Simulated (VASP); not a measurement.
Wanted: the native input for a VASP 6.6.1 run.

```yaml
Task: relaxation of cell and atoms
Functional: PBE
Potentials_or_basis: VASP PAW PBE potentials, release 64 (Dy_3, Mg, F), 4f in core
Cutoff: 600 eV
k_mesh: 6 × 6 × 3
Occupations: gaussian, width 0.2 eV
Spin: no spin polarisation
Dipole_correction: no
Further_INCAR_settings: ALGO = Normal; EDIFF = 1e-07; IBRION = 2; EDIFFG = -0.08; NSW = 36; ISIF = 3
```

The structure of DyMgF lies in POSCAR:

```
DyMgF
1.0
    3.1177656300      0.0000000000      0.0000000000
    0.0000000000      3.1177656300      0.0000000000
    0.0000000000      0.0000000000      6.5792275200
Dy Mg F
1 1 1
Direct
    0.5000000000      0.5000000000      0.8570805600
    0.5000000000      0.5000000000      0.3551653600
    0.0000000000      0.0000000000      0.4975024800
```

The cell was generated, and may not be a known phase.

These files were run (other wordings do the same):

INCAR

```
SYSTEM = DyMgF
PREC = Accurate
ENCUT = 600
EDIFF = 1E-7
ISMEAR = 0
SIGMA = 0.2
LREAL = .False.
LASPH = .True.
NELM = 200
ALGO = Normal
ISIF = 3
LWAVE = .False.
LCHARG = .False.
GGA = PE
IBRION = 2
NSW = 36
EDIFFG = -0.08
GGA_COMPAT = .False.
NELMIN = 4
LMAXMIX = 6
```

KPOINTS

```
Automatic mesh
0
Gamma
  6 6 3
  0 0 0
```

Potentials or basis: VASP PAW PBE potentials, release 64 (Dy_3, Mg, F), 4f in core.

Run with:

```bash
$ cat potpaw_PBE.64/Dy_3/POTCAR potpaw_PBE.64/Mg/POTCAR potpaw_PBE.64/F/POTCAR > POTCAR
$ mpirun -np 1 vasp_std > vasp.out
```

It gave:

- Relaxed volume: 23.75 Å³/atom
- Relaxed cell: a = 3.032 Å, b = 3.032 Å, c = 7.751 Å, α = 90.00°, β = 90.00°, γ = 90.00°
- Space group after relaxing (to 0.1 Å): P4mm (No. 99)
- Energy gained by relaxing: 153.0 meV/atom
- Ionic steps: 12
- Pressure after relaxing: 0.0 GPa
- Largest force after relaxing: 0.029 eV/Å
- Band gap on the k mesh: zero (bands 9 and 10 overlap by 1.42 eV)

Caveat: a cell axis changed by over 15 % at a fixed basis, so the end point is rough; spin-orbit coupling is left out, which moves the levels of the heavy elements; the 4f electrons are frozen in the core, so they carry no moment and show no levels; the run has no spin polarisation.

Wall time 3.8 min on 1 thread of Intel Xeon 8481C, with other jobs on the host, peak memory 0.23 GiB.
